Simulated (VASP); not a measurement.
# LiCl (Fm-3m) in VASP: single point with r2SCAN

Aim: the single point of LiCl with r2SCAN.

Everything below comes from runs of VASP 6.6.1. Logs are shortened: lines on timing, memory, paths and dates and some standing lists are left out, and cuts for length are marked.

**1. The cell of the first run**

Symmetry: Fm-3m, No. 225, cubic system. The conventional cell has a = 5.112 Å, b = 5.112 Å, c = 5.112 Å, α = 90.00°, β = 90.00°, γ = 90.00°. Li (site symmetry m-3m) has 6 Cl at 2.56 Å within 3.4 Å. Cl (site symmetry m-3m) has 6 Li at 2.56 Å within 3.4 Å.

**2. Single point, r2SCAN**

POSCAR reads:

```
LiCl
1.0
    0.0000000000      2.5560252063      2.5560252063
    2.5560252063      0.0000000000      2.5560252063
    2.5560252063      2.5560252063      0.0000000000
Li Cl
1 1
Direct
    0.0000000000      0.0000000000      0.0000000000
    0.5000000000      0.5000000000      0.5000000000
```

INCAR.step1 reads:

```
ALGO = Normal
EDIFF = 1E-5
ENCUT = 970
GGA = PE
GGA_COMPAT = F
ISMEAR = 0
ISYM = -1
LASPH = T
LCHARG = F
LREAL = F
LWAVE = T
NBANDS = 12
NELM = 120
PREC = Accurate
SIGMA = 0.01
```

INCAR.step2 reads:

```
ALGO = Normal
EDIFF = 1E-6
ENCUT = 970
GGA_COMPAT = F
ISIF = 2
ISMEAR = 0
ISTART = 1
ISYM = -1
LASPH = T
LCHARG = F
LMIXTAU = T
LREAL = F
LWAVE = F
METAGGA = R2SCAN
NBANDS = 12
NELM = 120
PREC = Accurate
SIGMA = 0.01
```

KPOINTS reads:

```
explicit points
108
Reciprocal
  0.00000000   0.00000000   0.08333333 2
  0.00000000   0.00000000   0.25000000 2
  0.00000000   0.00000000   0.41666667 2
  0.00000000   0.16666667   0.08333333 2
  0.00000000   0.16666667   0.25000000 2
  0.00000000   0.16666667   0.41666667 2
  0.00000000   0.16666667   0.58333333 2
  0.00000000   0.16666667   0.75000000 2
  0.00000000   0.16666667   0.91666667 2
  0.00000000   0.33333333   0.08333333 2
  0.00000000   0.33333333   0.25000000 2
  0.00000000   0.33333333   0.41666667 2
  0.00000000   0.33333333   0.58333333 2
  0.00000000   0.33333333   0.75000000 2
  0.00000000   0.33333333   0.91666667 2
  0.00000000   0.50000000   0.08333333 2
  0.00000000   0.50000000   0.25000000 2
  0.00000000   0.50000000   0.41666667 2
  0.16666667   0.00000000   0.08333333 2
  0.16666667   0.00000000   0.25000000 2
  0.16666667   0.00000000   0.41666667 2
  0.16666667   0.00000000   0.58333333 2
  0.16666667   0.00000000   0.75000000 2
  0.16666667   0.00000000   0.91666667 2
  0.16666667   0.16666667   0.08333333 2
  0.16666667   0.16666667   0.25000000 2
  0.16666667   0.16666667   0.41666667 2
  0.16666667   0.16666667   0.58333333 2
  0.16666667   0.16666667   0.75000000 2
  0.16666667   0.16666667   0.91666667 2
  0.16666667   0.33333333   0.08333333 2
  0.16666667   0.33333333   0.25000000 2
  0.16666667   0.33333333   0.41666667 2
  0.16666667   0.33333333   0.58333333 2
  0.16666667   0.33333333   0.75000000 2
  0.16666667   0.33333333   0.91666667 2
  0.16666667   0.50000000   0.08333333 2
  0.16666667   0.50000000   0.25000000 2
  0.16666667   0.50000000   0.41666667 2
  0.16666667   0.50000000   0.58333333 2
  0.16666667   0.50000000   0.75000000 2
  0.16666667   0.50000000   0.91666667 2
  0.16666667   0.66666667   0.08333333 2
  0.16666667   0.66666667   0.25000000 2
  0.16666667   0.66666667   0.41666667 2
  0.16666667   0.66666667   0.58333333 2
  0.16666667   0.66666667   0.75000000 2
  0.16666667   0.66666667   0.91666667 2
  0.16666667   0.83333333   0.08333333 2
  0.16666667   0.83333333   0.25000000 2
  0.16666667   0.83333333   0.41666667 2
  0.16666667   0.83333333   0.58333333 2
  0.16666667   0.83333333   0.75000000 2
  0.16666667   0.83333333   0.91666667 2
  0.33333333   0.00000000   0.08333333 2
  0.33333333   0.00000000   0.25000000 2
  0.33333333   0.00000000   0.41666667 2
  0.33333333   0.00000000   0.58333333 2
  0.33333333   0.00000000   0.75000000 2
  0.33333333   0.00000000   0.91666667 2
  0.33333333   0.16666667   0.08333333 2
  0.33333333   0.16666667   0.25000000 2
  0.33333333   0.16666667   0.41666667 2
  0.33333333   0.16666667   0.58333333 2
  0.33333333   0.16666667   0.75000000 2
  0.33333333   0.16666667   0.91666667 2
  0.33333333   0.33333333   0.08333333 2
  0.33333333   0.33333333   0.25000000 2
  0.33333333   0.33333333   0.41666667 2
  0.33333333   0.33333333   0.58333333 2
  0.33333333   0.33333333   0.75000000 2
  0.33333333   0.33333333   0.91666667 2
  0.33333333   0.50000000   0.08333333 2
  0.33333333   0.50000000   0.25000000 2
  0.33333333   0.50000000   0.41666667 2
  0.33333333   0.50000000   0.58333333 2
  0.33333333   0.50000000   0.75000000 2
  0.33333333   0.50000000   0.91666667 2
  0.33333333   0.66666667   0.08333333 2
  0.33333333   0.66666667   0.25000000 2
  0.33333333   0.66666667   0.41666667 2
  0.33333333   0.66666667   0.58333333 2
  0.33333333   0.66666667   0.75000000 2
  0.33333333   0.66666667   0.91666667 2
  0.33333333   0.83333333   0.08333333 2
  0.33333333   0.83333333   0.25000000 2
  0.33333333   0.83333333   0.41666667 2
  0.33333333   0.83333333   0.58333333 2
  0.33333333   0.83333333   0.75000000 2
  0.33333333   0.83333333   0.91666667 2
  0.50000000   0.00000000   0.08333333 2
  0.50000000   0.00000000   0.25000000 2
  0.50000000   0.00000000   0.41666667 2
  0.50000000   0.16666667   0.08333333 2
  0.50000000   0.16666667   0.25000000 2
  0.50000000   0.16666667   0.41666667 2
  0.50000000   0.16666667   0.58333333 2
  0.50000000   0.16666667   0.75000000 2
  0.50000000   0.16666667   0.91666667 2
  0.50000000   0.33333333   0.08333333 2
  0.50000000   0.33333333   0.25000000 2
  0.50000000   0.33333333   0.41666667 2
  0.50000000   0.33333333   0.58333333 2
  0.50000000   0.33333333   0.75000000 2
  0.50000000   0.33333333   0.91666667 2
  0.50000000   0.50000000   0.08333333 2
  0.50000000   0.50000000   0.25000000 2
  0.50000000   0.50000000   0.41666667 2
```

Potentials or basis: VASP PAW PBE potentials, release 64 (Li_sv, Cl).

Run with:

```console
$ cat potpaw_PBE.64/Li_sv/POTCAR potpaw_PBE.64/Cl/POTCAR > POTCAR
$ cp INCAR.step1 INCAR
$ mpirun -np 1 vasp_std > vasp.out
$ cp INCAR.step2 INCAR
$ mpirun -np 1 vasp_std > vasp.out
```

OUTCAR:

```text
EDIFF = 1E-6
   ENCUT = 970
   ISIF = 2
   ISMEAR = 0
   ISTART = 1
   ISYM = -1
   LASPH = T
   LREAL = F
   METAGGA = R2SCAN
   NELM = 120
   PREC = Accurate

 ion  position               nearest neighbor table
   1  0.000  0.000  0.000-   2 2.56   2 2.56   2 2.56   2 2.56   2 2.56   2 2.56
   2  0.500  0.500  0.500-   1 2.56   1 2.56   1 2.56   1 2.56   1 2.56   1 2.56

IMPORTANT INFORMATION: All symmetrisations will be switched off!
NOSYMM: (Re-)initialisation of all symmetry stuff for point group C_1.

----------------------------------------------------------------------------------------

                                     Primitive cell

  volume of cell :      33.3984

  direct lattice vectors                    reciprocal lattice vectors
     0.000000000  2.556025206  2.556025206    -0.195616224  0.195616224  0.195616224
     2.556025206  0.000000000  2.556025206     0.195616224 -0.195616224  0.195616224
     2.556025206  2.556025206  0.000000000     0.195616224  0.195616224 -0.195616224

  length of vectors
     3.614765513  3.614765513  3.614765513     0.338817239  0.338817239  0.338817239

  position of ions in fractional coordinates (direct lattice)
     0.000000000  0.000000000  0.000000000
     0.500000000  0.500000000  0.500000000

  ion indices of the primitive-cell ions
   primitive index   ion index
                 1           1
                 2           2

----------------------------------------------------------------------------------------

 KPOINTS: explicit points

Read explicit list of k-points.

 Found    108 k-points:

 Following reciprocal coordinates:
            Coordinates               Weight
  0.000000  0.000000  0.083333      0.009259
  0.000000  0.000000  0.250000      0.009259
  0.000000  0.000000  0.416667      0.009259
  0.000000  0.166667  0.083333      0.009259
  0.000000  0.166667  0.250000      0.009259
  0.000000  0.166667  0.416667      0.009259
[... 16 lines left out ...]
  0.166667  0.000000  0.750000      0.009259
  0.166667  0.000000  0.916667      0.009259
 [... further k-points ...]
   k-points           NKPTS =    108   k-points in BZ     NKDIM =    108   number of bands    NBANDS=     12
   number of dos      NEDOS =    301   number of ions     NIONS =      2
   total plane-waves  NPLWV =  64000
   dimension x,y,z NGX =    40 NGY =   40 NGZ =   40
   dimension x,y,z NGXF=    80 NGYF=   80 NGZF=   80
   ions per type =               1   1
   NGX,Y,Z   is equivalent  to a cutoff of  18.40, 18.40, 18.40 a.u.
   NGXF,Y,Z  is equivalent  to a cutoff of  36.79, 36.79, 36.79 a.u.
 SYSTEM =  unknown system
[... 20 lines left out ...]
   NELECT =      10.0000    total number of electrons
   NUPDOWN=      -1.0000    fix difference up-down
   EMIN   =  10.00;   EMAX   =-10.00  energy-range for DOS
   EFERMI =   0.00;   METHOD = LEGACY
   ISMEAR =     0;   SIGMA  =   0.01  broadening in eV -4-tet -1-fermi 0-gaus
   EFERMI_NEDOS =   21; number of points for ismear=-14 and -15
   IALGO  =     38    algorithm
   IMIX   =      4    mixing-type and parameters
     AMIX     =   0.40;   BMIX     =  1.00
     AMIX_MAG =   1.60;   BMIX_MAG =  1.00
  volume/ion in A,a.u.               =      16.70       112.69
  Fermi-wavevector in a.u.,A,eV,Ry     =   1.095216  2.069658 16.320156  1.199498
  Thomas-Fermi vector in A             =   2.231535
   LORBIT       =      0    0 simple, 1 ext, 2 COOP (PROOUT), +10 PAW based schemes
   METAGGA = R2SCAN    functional components
   LHFCALC =     F    Hartree Fock is set to
   AEXX    =    0.0000 exact exchange contribution
   IVDW    =     0    specifies the selected vdW correction
   LEPSILON=     F    determine dielectric tensor
   LRPA    =     F    only Hartree local field effects (RPA)
 non-spin polarized calculation
 Gauss-broadening in eV      SIGMA  =   0.01
  energy-cutoff  :      970.00
  volume of cell :       33.40
 maximum number of plane-waves:      2305
 NGX is ok and might be reduce to    40

 number of electron      10.0000002 magnetization

 Free energy of the ion-electron system (eV)
  ---------------------------------------------------
  ext. energy  EPLUGINS =         0.00000000
  ---------------------------------------------------
  free energy    TOTEN  =       -12.58911559 eV

  energy without entropy =      -12.58911559  energy(sigma->0) =      -12.58911559

 E-fermi :   0.3270     XC(G=0):  -9.2089

 val. band max:        0.2443637192   @ k =   0.0000   0.0000   0.0833
 cond. band min:       7.8511461609   @ k =   0.0000   0.0000   0.0833
 fundamental gap:      7.6067824417
 Fermi energy:         0.3270205283

 k-point     1 :       0.0000    0.0000    0.0833
  band No.  band energies     occupation
      1     -44.5250      2.00000
      2     -13.7193      2.00000
      3       0.0156      2.00000
      4       0.2444      2.00000
      5       0.2444      2.00000
      6       7.8511      0.00000
      7      12.5180      0.00000
      8      12.9901      0.00000
      9      12.9901      0.00000
     10      14.5922      0.00000
     11      14.5922      0.00000
     12      16.4273      0.00000
[... 331 lines left out ...]
 k-point    24 :       0.1667    0.0000    0.9167
  band No.  band energies     occupation
      1     -44.5241      2.00000
      2     -13.5453      2.00000
      3      -0.8824      2.00000
      4      -0.0734      2.00000
      5       0.2334      2.00000
      6       8.5869      0.00000
      7      11.6347      0.00000
      8      12.2273      0.00000
      9      12.4608      0.00000
     10      13.8293      0.00000
     11      15.5134      0.00000
     12      17.0927      0.00000

 [... further k-points ...]

------------------------ aborting loop because EDIFF is reached ----------------------------------------

  FORCE on cell =-STRESS in cart. coord.  units (eV):
  Direction    XX          YY          ZZ          XY          YZ          ZX
  --------------------------------------------------------------------------------------
  -------------------------------------------------------------------------------------
  Total       -0.1058764     -0.1058764     -0.1058764     -0.0003859      0.0003821      0.0003821
  in kB       -5.0790722     -5.0790736     -5.0790721     -0.0185124      0.0183290      0.0183304
  external PRESSURE =      -5.0790726 kB  Pullay stress =       0.0000000 kB

 VOLUME and BASIS-vectors are now :
 -----------------------------------------------------------------------------
  energy-cutoff  :      970.00
  volume of cell :       33.40
      direct lattice vectors                 reciprocal lattice vectors
     0.000000000  2.556025206  2.556025206    -0.195616224  0.195616224  0.195616224
     2.556025206  0.000000000  2.556025206     0.195616224 -0.195616224  0.195616224
     2.556025206  2.556025206  0.000000000     0.195616224  0.195616224 -0.195616224

 POSITION                                       TOTAL-FORCE (eV/Angst)
 -----------------------------------------------------------------------------------
      0.00000      0.00000      0.00000        -0.000000     -0.000000     -0.000000
      2.55603      2.55603      2.55603         0.000000      0.000000      0.000000
 -----------------------------------------------------------------------------------
    total drift:                               -0.000000     -0.000000     -0.000000

  FREE ENERGIE OF THE ION-ELECTRON SYSTEM (eV)
  ---------------------------------------------------
  free  energy   TOTEN  =       -12.5891155912 eV

  energy  without entropy=      -12.5891155912  energy(sigma->0) =      -12.58911559
```

Run time: 5.8 min. Hardware: 1 thread of Intel Xeon Platinum 8259CL at 2.50GHz (Skylake/Cascade Lake), shared host; peak memory 0.31 GiB.

What came out:

```yaml
Free_energy: -12.5891 eV
Pressure: -0.5 GPa
Band_gap_on_the_k_mesh: 7.61 eV
```

Caveat: the PAW data sets were made with another functional, which shifts forces and pressure a little; a shifted mesh leaves out Γ, where band edges can lie. r2SCAN opens gaps a little over a GGA but as a rule still falls short of measured ones.
